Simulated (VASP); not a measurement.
Here is a VASP 6.6.1 calculation.

File INCAR:

```
ALGO = Normal
EDIFF = 1E-6
ENCUT = 520
GGA = PE
ISIF = 2
ISMEAR = 0
LASPH = True
LCHARG = False
LREAL = False
LWAVE = False
NBANDS = 32
NELM = 80
PREC = Accurate
SIGMA = 0.1
```

KPOINTS

```
k-points
0
Gamma
  12 12 12
```

POSCAR

```
BiC2
1.0
   -2.1239643768      2.1239643768      5.0933279635
    2.1239643768     -2.1239643768      5.0933279635
    2.1239643768      2.1239643768     -5.0933279635
Bi C
2 4
Direct
    0.0000000000      0.0000000000      0.0000000000
    0.7500000000      0.2500000000      0.5000000000
    0.4355559436      0.4355559436      0.0000000000
    0.1855559436      0.6855559436      0.5000000000
    0.3144440564      0.8144440564      0.5000000000
    0.5644440564      0.5644440564      0.0000000000
```

Potentials or basis: VASP PAW PBE potentials, release 64 (Bi_d, C).

Launch:

```console
$ cat potpaw_PBE.64/Bi_d/POTCAR potpaw_PBE.64/C/POTCAR > POTCAR
$ mpirun -np 1 vasp_std > vasp.out
```

(1) What does it give for the band gap on the k mesh?

(2) Predict the largest force.

(3) Estimate the pressure.

Answers

(1) zero (bands 23 and 24 overlap by 1.43 eV).

(2) 0.096 eV/Å.

(3) 0.1 GPa.

Caveat: spin-orbit coupling is left out, which moves the levels of the heavy elements.

Run time: the PBE single point behind this (6 atoms in its input) took 13 min (wall time) on one MPI rank of Intel Xeon (Emerald Rapids). The host was shared with other jobs, which can slow a run.
